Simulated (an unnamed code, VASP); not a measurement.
## One calculation of Co, two programs

INCAR

```
PREC = Accurate
ENCUT = 520
EDIFF = 1E-6
ISMEAR = -1
SIGMA = 0.05
LREAL = False
LASPH = True
NELM = 150
ALGO = Normal
ISIF = 2
LWAVE = False
LCHARG = True
ISPIN = 2
MAGMOM = 1.558 1.558
LORBIT = 11
LMAXMIX = 4
LELF = True
LVHAR = True
NBANDS = 20
```

KPOINTS

```
regular mesh
0
Gamma
  24 24 13
```

The input POSCAR:

```
Co
1.0
    2.4273810169      0.0000000000      0.0000000000
   -1.2136905084      2.1021736253      0.0000000000
    0.0000000000      0.0000000000      3.9230481315
Co
2
Direct
    0.3333333333      0.6666666667      0.2500000000
    0.6666666667      0.3333333333      0.7500000000
```

Input for the unnamed code:

```yaml
crystal:
  lattice:
    - [2.4273810169, 0.0, 0.0]
    - [-1.2136905084, 2.1021736253, 0.0]
    - [0.0, 0.0, 3.9230481315]
  atoms:
    - { symbol: Co, position: [0.3333333333, 0.6666666667, 0.25], spin: 1.558 }
    - { symbol: Co, position: [0.6666666667, 0.3333333333, 0.75], spin: 1.558 }
hamiltonian:
  xc: lda
  pseudopotentials:
    kind: paw
    paw:
      Co: "pseudopotentials/Co.paw"
basis:
  ecutwfc: 420
  fft_grid_basis: typed
kpoints:
  mp_grid: { grid: [24, 24, 13], shift: [0, 0, 0] }
magnetization:
  spin_polarized: true
scf:
  occupations: { method: fermi_dirac, width: 0.05 }
output:
  stress: true
```

Alike in both runs: task single point; functional LDA; k mesh 24 × 24 × 13; occupations fermi-dirac, width 0.05 eV; collinear spin.

|  | VASP | unnamed code |
| --- | --- | --- |
| version | VASP 6.6.1 | unnamed code |
| potentials or method | VASP PAW LDA potentials, release 64 (Co) | plane waves (420 eV) with PAW, scalar-relativistic |
| plane-wave cutoff (eV) | 520 | 420 |
| valence electrons in the cell | 18 | 34 |

The unnamed code gave:

| Item | Value |
| --- | --- |
| pressure (GPa) | 0.1 |
| traceless stress, the component that is largest in VASP (GPa) | -0.39 |
| net moment per atom (μB) | 1.51 |
| size of the moment on the site where the two differ most (μB) | 1.56 |

Question: Which values does VASP return?

Answer: Pressure (GPa): -1.1; traceless stress, the component that is largest in VASP (GPa): -0.62; net moment per atom (μB): 1.49; size of the moment on the site where the two differ most (μB): 1.48.

The unnamed code warns that its potentials were made for another functional, while VASP's fit it. LDA's correlation is that of Perdew and Zunger in VASP and of Perdew and Wang (1992) in the unnamed code. Site moments also hang on the region over which each program counts them. VASP's potentials hold 18 valence electrons a cell and the unnamed code's 34, so a difference there can come from the potentials and not from the codes.
